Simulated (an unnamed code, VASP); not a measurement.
## Two plane-wave programs on Sn

```
Sn
1.0
    -1.62474    1.67085    2.64056
     1.62474   -1.67085    2.64056
     1.62474    1.67085   -2.64056
Sn
1
Cartesian
  0.0000 0.0000 0.0000
```

Alike in both runs: task single point; functional LDA; k mesh 22 × 22 × 22; no spin polarisation.

```csv
,VASP,unnamed code
version,VASP 6.6.1,unnamed code
potentials or method,"VASP PAW LDA potentials, release 64 (Sn_d)","scalar-relativistic, plane waves, PAW"
plane-wave cutoff (eV),500,800
occupations,"methfessel-paxton of order 1, width 0.15 eV","cold, width 0.005 eV"
valence electrons in the cell,14,14
```

The unnamed code gave:

- gap on the k mesh at the Fermi level (eV): none
- pressure (GPa): -4.8
- traceless stress, the component that is largest in VASP (GPa): 0.53

What did VASP give for the same quantities?

gap on the k mesh at the Fermi level (eV): none; pressure (GPa): -4.8; traceless stress, the component that is largest in VASP (GPa): 0.54.

LDA's correlation is that of Perdew and Zunger in VASP and of Perdew and Wang (1992) in the unnamed code. A gap of «none» marks a metal or a gap that the smearing closes.

How long it took:

|  | VASP | unnamed code |
| --- | --- | --- |
| wall time | not given | 31 s |
| run on | 1 core | 1 thread |
| processor | virtual AMD Turin | Intel Xeon 6975P-C (Granite Rapids) |
| launch command | `mpirun -np 1 vasp_std > vasp.out` | `dft run input.yaml --threads 1 --pin off --max-ram 2560MiB --backend cpu --events-out ev --progress --plain --runs-dir out` |

Each time is that of a single run on a host shared with other jobs, which can slow it. A run may also have computed things that aren't shown. The unnamed code was a development build.
